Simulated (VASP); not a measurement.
Write the native input for VASP 6.6.1 that does the following.

```
Task                   : single point
Functional             : PBE
Potentials or basis    : VASP PAW PBE potentials, release 64 (Si)
Cutoff                 : 500 eV
k mesh                 : 12 × 12 × 12
Occupations            : gaussian, width 0.02 eV
Spin                   : no spin polarisation
Dipole correction      : no
Further INCAR settings : ALGO = Normal; EDIFF = 1e-06; NBANDS = 11
```

The structure of Si lies in POSCAR:

```
Si
1.0
    0.0000000000      2.7135600000      2.7135600000
    2.7135600000      0.0000000000      2.7135600000
    2.7135600000      2.7135600000      0.0000000000
Si
2
Direct
    0.7500000000      0.7500000000      0.7500000000
    0.5000000000      0.5000000000      0.5000000000
```

One way to write it, as run:

INCAR

```
SYSTEM = Si
PREC = Accurate ; ENCUT = 500
EDIFF = 1E-6 ; ISMEAR = 0
SIGMA = 0.02 ; LREAL = .FALSE.
LASPH = .TRUE. ; NELM = 120
ALGO = Normal ; ISIF = 2
LWAVE = .FALSE. ; LCHARG = .TRUE.
GGA = PE ; LELF = .TRUE.
LVHAR = .TRUE. ; NBANDS = 11
GGA_COMPAT = .FALSE.
```

KPOINTS

```
regular mesh
0
G
  12 12 12
  0 0 0
```

Potentials or basis: VASP PAW PBE potentials, release 64 (Si).

Launch:

```console
$ cat potpaw_PBE.64/Si/POTCAR > POTCAR
$ mpirun -np 1 vasp_std > vasp.out
```

It gave:

```json
{
  "Pressure": "2.1 GPa",
  "Band gap on the k mesh": "0.57 eV (least direct gap 2.57 eV)"
}
```

It took 20 s on 1 thread of Intel(R) Xeon(R) Processor (Emerald Rapids), on a shared host, peak memory 0.16 GiB.
